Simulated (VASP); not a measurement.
WSe2: single point with PBE+U

Crystal: WSe2.

```
W Se
1.0
     0.00000    3.16372    3.16372
     3.16372    0.00000    3.16372
     3.16372    3.16372    0.00000
W Se
1 2
Direct
  0.00000 0.00000 0.00000
  0.25000 0.25000 0.25000
  0.75000 0.75000 0.75000
```

* Program: VASP 6.6.1
* Task: single point
* Functional: PBE
* Potentials or basis: VASP PAW PBE potentials, release 64 (W_sv, Se)
* Cutoff: 500 eV
* k mesh: 5 × 5 × 5
* Occupations: gaussian, width 0.05 eV
* Spin: collinear spin
* Starting moments: [1.54, -0.03, -0.03] μB
* Hubbard terms: W d U = 2.0 eV, J = 0.7 eV

```yaml
Pressure: -1.8 GPa
Net_moment: 1.81 μB per cell
Site_moments: W +1.49; Se -0.04 μB
Valence_electrons_inside_the_program's_atomic_spheres: W 11.70; Se 3.84
```

Levels at points of the mesh, in eV from the Fermi level:
Spin up:
| k point | band 12 | band 13 | band 14 | band 15 | band 16 | band 17 |
| --- | --- | --- | --- | --- | --- | --- |
| (0.00, 0.00, 0.00) | -1.01 | -1.01 | -1.01 | 2.59 | 3.34 | 3.34 |
Spin down:
```tsv
k point	band 10	band 11	band 12	band 13	band 14	band 15
(0.00, 0.00, 0.00)	-1.00	-1.00	-1.00	-0.08	-0.08	3.35
```

Eigenvalues of the final occupation matrices:
```
    site  spin  trace               eigenvalues
site 1 d     1   2.35  0.32 0.32 0.32 0.70 0.70
site 1 d     2   0.91  0.08 0.08 0.25 0.25 0.25
```

Run time: 29 s on 1 thread of Intel Xeon 8481C, on a shared host, peak memory 0.24 GiB.

Caveat: spin-orbit coupling is left out, which moves the levels of the heavy elements.
